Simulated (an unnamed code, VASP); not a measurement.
**SnTe in VASP and in the unnamed code**

```
Sn Te
1.0
     0.00000    3.85644    3.85644
     3.85644    0.00000    3.85644
     3.85644    3.85644    0.00000
Sn Te
2 2
Cartesian
  0.0000 0.0000 0.0000
  1.9282 1.9282 1.9282
  3.8564 3.8564 3.8564
  5.7847 5.7847 5.7847
```

Alike in both runs: functional PBE; k mesh 10 × 10 × 10; occupations gaussian, width 0.1 eV; no spin polarisation.

The unnamed code relaxed the structure, and its values are those at the end. VASP's run is a single point on that final structure, the one shown.

|  | VASP | unnamed code |
| --- | --- | --- |
| version | VASP 6.6.1 | unnamed code |
| potentials or method | VASP PAW PBE potentials, release 64 (Sn_d, Te) | scalar-relativistic, plane waves, PAW |
| plane-wave cutoff (eV) | 520 | 420 |
| valence electrons in the cell | 40 | 60 |

```tsv
	VASP	unnamed code	unnamed code less VASP
gap on the k mesh at the Fermi level (eV)	none	none	-
pressure (GPa)	-0.1	0.0	+0.06
```

A gap of «none» marks a metal or a gap that the smearing closes. VASP's potentials hold 40 valence electrons a cell and the unnamed code's 60, so a difference there can come from the potentials and not from the codes.

Spin-orbit coupling is off throughout.

Cost of the runs:

- unnamed code: 48 s of wall time on 1 thread of an Arm Neoverse V1, started by `dft run input.yaml --threads 1 --pin off --max-ram 2560MiB --backend cpu --events-out ev --progress --plain --runs-dir out`.

Each time is that of a single run on a host shared with other jobs, which can slow it. The unnamed code's time covers its whole relaxation, of 4 steps. The unnamed code was a development build.
